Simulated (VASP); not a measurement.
# Ti (P6_3/mmc) in VASP: single point with r2SCAN

Aim: the single point of Ti with r2SCAN.

Program: VASP 6.6.1. These are calculated values, not measurements. Logs are shortened: lines on timing, memory, paths and dates and some standing lists are left out, and cuts for length are marked.

## Step 1: The cell of the first run

The structure is hexagonal, space group P6_3/mmc (No. 194). Conventional cell: a = 3.024 Å, b = 3.024 Å, c = 4.553 Å, α = 90.00°, β = 90.00°, γ = 120.00°. Ti (site symmetry -6m2) has 12 Ti at 2.87 to 3.02 Å within 3.8 Å.

## Step 2: Single point, r2SCAN (biaxial strain in the a-b plane: +3.0 %)

File POSCAR:

```
Ti
1.0
    3.0238708510      0.0000000000      0.0000000000
   -1.5119354255      2.6187489748      0.0000000000
    0.0000000000      0.0000000000      4.5527414333
Ti
2
Direct
    0.3333333333      0.6666666667      0.2500000000
    0.6666666667      0.3333333333      0.7500000000
```

File INCAR.step1:

```
PREC = Accurate
ENCUT = 520
ISMEAR = 0
SIGMA = 0.1
LREAL = F
LASPH = T
NELM = 60
NBANDS = 19
GGA = PE
ALGO = Normal
EDIFF = 1E-4
LWAVE = T
LCHARG = F
```

File INCAR.step2:

```
PREC = Accurate
ENCUT = 520
EDIFF = 1E-7
ISMEAR = 0
SIGMA = 0.1
LREAL = F
LASPH = T
NELM = 60
ALGO = Normal
ISIF = 2
LWAVE = F
LCHARG = F
METAGGA = R2SCAN
LMIXTAU = T
NBANDS = 19
ISTART = 1
```

File KPOINTS:

```
Automatic mesh
0
Gamma
  24 24 12
```

Potentials or basis: VASP PAW PBE potentials, release 64 (Ti_sv).

Launch:

```sh
$ cat potpaw_PBE.64/Ti_sv/POTCAR > POTCAR
$ cp INCAR.step1 INCAR
$ mpirun -np 1 vasp_std > vasp.out
$ cp INCAR.step2 INCAR
$ mpirun -np 1 vasp_std > vasp.out
```

OUTCAR:

```text
PREC = Accurate
   ENCUT = 520
   EDIFF = 1E-7
   ISMEAR = 0
   LREAL = F
   LASPH = T
   NELM = 60
   ISIF = 2
   METAGGA = R2SCAN
   ISTART = 1

 ion  position               nearest neighbor table
   1  0.333  0.667  0.250-   2 2.87   2 2.87   2 2.87   2 2.87   2 2.87   2 2.87
   2  0.667  0.333  0.750-   1 2.87   1 2.87   1 2.87   1 2.87   1 2.87   1 2.87

  LATTYP: Found a hexagonal cell.
 ALAT       =     3.0238708510
 C/A-ratio  =     1.5056004895

  Lattice vectors:

 A1 = (   3.0238708510,   0.0000000000,   0.0000000000)
 A2 = (  -1.5119354255,   2.6187489748,   0.0000000000)
 A3 = (   0.0000000000,   0.0000000000,   4.5527414333)

Analysis of symmetry for initial positions (statically):
=====================================================================
 Subroutine PRICEL returns:
 Original cell was already a primitive cell.

 Routine SETGRP: Setting up the symmetry group for a
 hexagonal supercell.

 Subroutine GETGRP returns: Found 24 space group operations
 (whereof 12 operations were pure point group operations)
 out of a pool of 24 trial point group operations.

The static configuration has the point symmetry D_3d.
 The point group associated with its full space group is D_6h.

Analysis of symmetry for dynamics (positions and initial velocities):
=====================================================================
 Subroutine PRICEL returns:
 Original cell was already a primitive cell.

 Routine SETGRP: Setting up the symmetry group for a
 hexagonal supercell.

 Subroutine GETGRP returns: Found 24 space group operations
 (whereof 12 operations were pure point group operations)
 out of a pool of 24 trial point group operations.

The dynamic configuration has the point symmetry D_3d.
 The point group associated with its full space group is D_6h.

 Subroutine INISYM returns: Found 24 space group operations
 (whereof 12 operations are pure point group operations),
 and found     1 'primitive' translations

----------------------------------------------------------------------------------------

                                     Primitive cell

  volume of cell :      36.0521

  direct lattice vectors                    reciprocal lattice vectors
     3.023870851  0.000000000  0.000000000     0.330701954  0.190930862  0.000000000
    -1.511935425  2.618748975  0.000000000     0.000000000  0.381861725  0.000000000
     0.000000000  0.000000000  4.552741433     0.000000000  0.000000000  0.219647879

  length of vectors
     3.023870851  3.023870851  4.552741433     0.381861725  0.381861725  0.219647879

  position of ions in fractional coordinates (direct lattice)
     0.333333333  0.666666667  0.250000000
     0.666666667  0.333333333  0.750000000

  ion indices of the primitive-cell ions
   primitive index   ion index
                 1           1
                 2           2

----------------------------------------------------------------------------------------

 KPOINTS: Automatic mesh

Automatic generation of k-mesh.
 Grid dimensions read from file:
 generate k-points for:   24   24   12

 Generating k-lattice:

  Cartesian coordinates                     Fractional coordinates (reciprocal lattice)
     0.013779248  0.007955453  0.000000000     0.041666667  0.000000000  0.000000000
     0.000000000  0.015910905  0.000000000     0.000000000  0.041666667  0.000000000
     0.000000000  0.000000000  0.018303990     0.000000000  0.000000000  0.083333333

  Length of vectors
     0.015910905  0.015910905  0.018303990

  Shift w.r.t. Gamma in fractional coordinates (k-lattice)
     0.000000000  0.000000000  0.000000000

 Subroutine IBZKPT returns following result:
 ===========================================

 Found    427 irreducible k-points:

 Following reciprocal coordinates:
            Coordinates               Weight
  0.000000  0.000000  0.000000      1.000000
  0.041667  0.000000  0.000000      6.000000
  0.083333  0.000000  0.000000      6.000000
  0.125000  0.000000  0.000000      6.000000
  0.166667  0.000000  0.000000      6.000000
  0.208333  0.000000  0.000000      6.000000
[... 16 lines left out ...]
  0.416667  0.041667  0.000000     12.000000
  0.458333  0.041667  0.000000     12.000000
 [... further k-points ...]
   k-points           NKPTS =    427   k-points in BZ     NKDIM =    427   number of bands    NBANDS=     19
   number of dos      NEDOS =    301   number of ions     NIONS =      2
   total plane-waves  NPLWV =  20736
   dimension x,y,z NGX =    24 NGY =   24 NGZ =   36
   dimension x,y,z NGXF=    48 NGYF=   48 NGZF=   72
   ions per type =               2
   NGX,Y,Z   is equivalent  to a cutoff of  13.19, 13.19, 13.15 a.u.
   NGXF,Y,Z  is equivalent  to a cutoff of  26.39, 26.39, 26.29 a.u.
 SYSTEM =  unknown system
   PREC   = accura    normal or accurate (medium, high low for compatibility)
   ISTART =      1    job   : 0-new  1-cont  2-samecut
   ICHARG =      0    charge: 1-file 2-atom 10-const
   ISPIN  =      1    spin polarized calculation?
   LNONCOLLINEAR =      F non collinear calculations
   LSORBIT =      F    spin-orbit coupling
   LASPH  =      T    aspherical Exc in radial PAW
   ENCUT  =  520.0 eV  38.22 Ry    6.18 a.u.   5.62  5.62  8.47*2*pi/ulx,y,z
   NELM   =     60;   NELMIN=  2; NELMDL=  0     # of ELM steps
   EDIFF  = 0.1E-06   stopping-criterion for ELM
   LREAL  =      F    real-space projection
   EDIFFG = 0.1E-05   stopping-criterion for IOM
   NSW    =      0    number of steps for IOM
   IBRION =     -1    ionic relax: 0-MD 1-quasi-New 2-CG
   NFREE  =      0    steps in history (QN), initial steepest desc. (CG)
   ISIF   =      2    stress and relaxation
   ISYM   =      2    0-nonsym 1-usesym 2-fastsym
   POTIM  = 0.5000    time-step for ionic-motion
   TEBEG  =    0.0;   TEEND  =   0.0 temperature during run
   PSTRESS=    0.0 pullay stress
   NELECT =      24.0000    total number of electrons
   NUPDOWN=      -1.0000    fix difference up-down
   EMIN   =  10.00;   EMAX   =-10.00  energy-range for DOS
   EFERMI =   0.00;   METHOD = LEGACY
   ISMEAR =     0;   SIGMA  =   0.10  broadening in eV -4-tet -1-fermi 0-gaus
   EFERMI_NEDOS =   21; number of points for ismear=-14 and -15
   IALGO  =     38    algorithm
   IMIX   =      4    mixing-type and parameters
     AMIX     =   0.40;   BMIX     =  1.00
     AMIX_MAG =   1.60;   BMIX_MAG =  1.00
  volume/ion in A,a.u.               =      18.03       121.65
  Fermi-wavevector in a.u.,A,eV,Ry     =   1.429449  2.701266 27.801102  2.043323
  Thomas-Fermi vector in A             =   2.549401
   LORBIT       =      0    0 simple, 1 ext, 2 COOP (PROOUT), +10 PAW based schemes
   METAGGA = R2SCAN    functional components
   LHFCALC =     F    Hartree Fock is set to
   AEXX    =    0.0000 exact exchange contribution
   IVDW    =     0    specifies the selected vdW correction
   LEPSILON=     F    determine dielectric tensor
   LRPA    =     F    only Hartree local field effects (RPA)
 non-spin polarized calculation
 Gauss-broadening in eV      SIGMA  =   0.10
  energy-cutoff  :      520.00
  volume of cell :       36.05
 maximum number of plane-waves:      1001
 NGX is ok and might be reduce to    24

 number of electron      24.0000007 magnetization

 Free energy of the ion-electron system (eV)
  ---------------------------------------------------
  ext. energy  EPLUGINS =         0.00000000
  ---------------------------------------------------
  free energy    TOTEN  =       -25.86895008 eV

  energy without entropy =      -25.86042758  energy(sigma->0) =      -25.86468883

 E-fermi :   8.0330     XC(G=0): -12.2045

 val. band max:        8.0302339505   @ k =   0.2917   0.2917   0.3333
 cond. band min:       8.0387171075   @ k =   0.4167   0.1667   0.5000
 fundamental gap:      0.0084831570
 Fermi energy:         8.0329666581

 k-point     1 :       0.0000    0.0000    0.0000
  band No.  band energies     occupation
      1     -51.3184      2.00000
      2     -51.1710      2.00000
      3     -26.8745      2.00000
      4     -26.2704      2.00000
      5     -26.2704      2.00000
      6     -26.1582      2.00000
[... 11 lines left out ...]
     18       9.5133      0.00000
     19      11.2186      0.00000

 k-point     2 :       0.0417    0.0000    0.0000
  band No.  band energies     occupation
      1     -51.3170      2.00000
      2     -51.1707      2.00000
      3     -26.8709      2.00000
      4     -26.2766      2.00000
      5     -26.2728      2.00000
      6     -26.1601      2.00000
[... 11 lines left out ...]
     18       9.4852      0.00000
     19      11.2360      0.00000

 k-point     3 :       0.0833    0.0000    0.0000
  band No.  band energies     occupation
      1     -51.3127      2.00000
      2     -51.1698      2.00000
      3     -26.8603      2.00000
      4     -26.2947      2.00000
      5     -26.2796      2.00000
      6     -26.1779      2.00000
[... 11 lines left out ...]
     18       9.4871      0.00000
     19      11.2835      0.00000

 k-point     4 :       0.1250    0.0000    0.0000
  band No.  band energies     occupation
      1     -51.3058      2.00000
      2     -51.1684      2.00000
      3     -26.8429      2.00000
      4     -26.3236      2.00000
      5     -26.2902      2.00000
      6     -26.2081      2.00000
[... 11 lines left out ...]
     18       9.6224      0.00000
     19      11.3502      0.00000

 k-point     5 :       0.1667    0.0000    0.0000
  band No.  band energies     occupation
      1     -51.2966      2.00000
      2     -51.1667      2.00000
      3     -26.8193      2.00000
      4     -26.3616      2.00000
      5     -26.3038      2.00000
      6     -26.2468      2.00000
[... 11 lines left out ...]
     18       9.8040      0.00000
     19      11.4246      0.00000

 k-point     6 :       0.2083    0.0000    0.0000
  band No.  band energies     occupation
      1     -51.2856      2.00000
      2     -51.1651      2.00000
      3     -26.7905      2.00000
      4     -26.4062      2.00000
      5     -26.3191      2.00000
      6     -26.2910      2.00000
[... 11 lines left out ...]
     18      10.0239      0.00000
     19      11.4979      0.00000

 k-point     7 :       0.2500    0.0000    0.0000
  band No.  band energies     occupation
      1     -51.2734      2.00000
      2     -51.1637      2.00000
      3     -26.7574      2.00000
      4     -26.4546      2.00000
      5     -26.3375      2.00000
      6     -26.3352      2.00000
[... 11 lines left out ...]
     18      10.2717      0.00000
     19      11.5647      0.00000

 k-point     8 :       0.2917   -0.0000    0.0000
  band No.  band energies     occupation
      1     -51.2605      2.00000
      2     -51.1630      2.00000
      3     -26.7213      2.00000
      4     -26.5033      2.00000
      5     -26.3830      2.00000
      6     -26.3509      2.00000
[... 256 lines left out ...]
 k-point    20 :       0.2917    0.0417    0.0000
  band No.  band energies     occupation
      1     -51.2533      2.00000
      2     -51.1629      2.00000
      3     -26.7005      2.00000
      4     -26.5258      2.00000
      5     -26.4113      2.00000
      6     -26.3551      2.00000
[... 11 lines left out ...]
     18      10.7860      0.00000
     19      11.6409      0.00000

 k-point    21 :       0.3333    0.0417    0.0000
  band No.  band energies     occupation
      1     -51.2409      2.00000
      2     -51.1635      2.00000
      3     -26.6633      2.00000
      4     -26.5685      2.00000
      5     -26.4460      2.00000
      6     -26.3716      2.00000
[... 11 lines left out ...]
     18      11.0958      0.00000
     19      11.6807      0.00000

 k-point    22 :       0.3750    0.0417    0.0000
  band No.  band energies     occupation
      1     -51.2299      2.00000
      2     -51.1649      2.00000
      3     -26.6283      2.00000
      4     -26.6035      2.00000
      5     -26.4748      2.00000
      6     -26.3841      2.00000
[... 11 lines left out ...]
     18      11.4377      0.00000
     19      11.7100      0.00000

 k-point    23 :       0.4167    0.0417    0.0000
  band No.  band energies     occupation
      1     -51.2212      2.00000
      2     -51.1667      2.00000
      3     -26.6282      2.00000
      4     -26.5994      2.00000
      5     -26.4953      2.00000
      6     -26.3927      2.00000
[... 11 lines left out ...]
     18      11.7291      0.00000
     19      11.8255      0.00000

 k-point    24 :       0.4583    0.0417    0.0000
  band No.  band energies     occupation
      1     -51.2162      2.00000
      2     -51.1681      2.00000
      3     -26.6411      2.00000
      4     -26.5822      2.00000
      5     -26.5058      2.00000
      6     -26.3970      2.00000
[... 11 lines left out ...]
     18      11.7386      0.00000
     19      12.2004      0.00000

 [... further k-points ...]
[... 5 lines left out ...]
  --------------------------------------------------------------------------------------
  -------------------------------------------------------------------------------------
  Total       -1.3336408     -1.3336408     -0.1087789      0.0000000      0.0000000      0.0000000
  in kB      -59.2678766    -59.2678766     -4.8342041      0.0000000      0.0000000      0.0000000
  external PRESSURE =     -41.1233191 kB  Pullay stress =       0.0000000 kB

 VOLUME and BASIS-vectors are now :
 -----------------------------------------------------------------------------
  energy-cutoff  :      520.00
  volume of cell :       36.05
      direct lattice vectors                 reciprocal lattice vectors
     3.023870851  0.000000000  0.000000000     0.330701954  0.190930862  0.000000000
    -1.511935425  2.618748975  0.000000000     0.000000000  0.381861725  0.000000000
     0.000000000  0.000000000  4.552741433     0.000000000  0.000000000  0.219647879

 POSITION                                       TOTAL-FORCE (eV/Angst)
 -----------------------------------------------------------------------------------
     -0.00000      1.74583      1.13819         0.000000      0.000000      0.000000
      1.51194      0.87292      3.41456        -0.000000     -0.000000      0.000000
 -----------------------------------------------------------------------------------
    total drift:                                0.000000     -0.000000      0.000000

  FREE ENERGIE OF THE ION-ELECTRON SYSTEM (eV)
  ---------------------------------------------------
  free  energy   TOTEN  =       -25.8689500818 eV

  energy  without entropy=      -25.8604275775  energy(sigma->0) =      -25.86468883
```

Wall time 19 min (1 thread of Intel Xeon 8259CL, shared host); peak memory 0.35 GiB.

What came out:

- Free energy: -25.8690 eV
- Pressure: -4.1 GPa
- Band gap on the k mesh: zero (bands 12 and 13 overlap by 1.21 eV)

Caveat: the cell differs from its parent crystal (biaxial strain in the a-b plane: +3.0 %); the stress differs along the axes, from -6 to -0 GPa; the PAW data sets were made with another functional, which shifts forces and pressure a little.
